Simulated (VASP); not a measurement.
# BeC2F2: single point with PBE+D3(BJ)

The system is BeC2F2.

```
Be C F
1.0
     2.50226    0.00000    0.00000
    -1.25113    2.16702    0.00000
     0.00000    0.00000    8.29721
Be C F
1 2 2
Direct
  0.00000 0.00000 0.00000
  0.66667 0.33333 0.50003
  0.33333 0.66667 0.49997
  0.66667 0.33333 0.11149
  0.33333 0.66667 0.88851
```

| Property | Result |
| --- | --- |
| Program | VASP 6.6.1 |
| Task | single point |
| Functional | PBE |
| Dispersion | D3(BJ) |
| Potentials or basis | VASP PAW PBE potentials, release 64 (Be, C, F) |
| Cutoff | 520 eV |
| k mesh | 18 × 18 × 6 |
| Occupations | gaussian, width 0.1 eV |
| Spin | no spin polarisation |
| Dipole correction | no |
| Further INCAR settings | ALGO = Normal; EDIFF = 1e-06; NBANDS = 20 |

| Property | Result |
| --- | --- |
| Pressure | 0.3 GPa |
| Largest force | 0.018 eV/Å |
| Band gap on the k mesh | zero (bands 12 and 13 overlap by 0.01 eV) |
| Dispersion energy per atom | -0.122 eV |

Forces in eV/Å, atoms in the order of the input:
```
Be   0.000  0.000  0.000
C    0.000  0.000 -0.001
C    0.000  0.000  0.001
F    0.000  0.000  0.018
F    0.000  0.000 -0.018
```

Stress tensor (GPa, compression positive):
```
 0.55  0.00  0.00
 0.00  0.55  0.00
 0.00  0.00 -0.24
```

Levels at points of the mesh, in eV from the Fermi level:
| k point | band 9 | band 10 | band 11 | band 12 | band 13 | band 14 | band 15 | band 16 |
| --- | --- | --- | --- | --- | --- | --- | --- | --- |
| (0.00, 0.00, 0.00) | -6.33 | -6.33 | -3.05 | -3.05 | 3.85 | 5.66 | 7.75 | 8.03 |
| (0.50, 0.00, 0.00) | -6.71 | -6.60 | -6.29 | -2.26 | 1.64 | 6.94 | 7.53 | 10.19 |
| (0.00, 0.00, 0.50) | -6.33 | -6.33 | -3.05 | -3.05 | 4.76 | 4.79 | 7.14 | 8.03 |
| (0.50, 0.00, 0.50) | -6.71 | -6.60 | -6.29 | -2.26 | 1.65 | 6.94 | 7.52 | 9.96 |

It took 120 s on 1 thread of Intel(R) Xeon(R) Platinum 8488C (Sapphire Rapids), with other jobs on the host, peak memory 0.3 GiB.
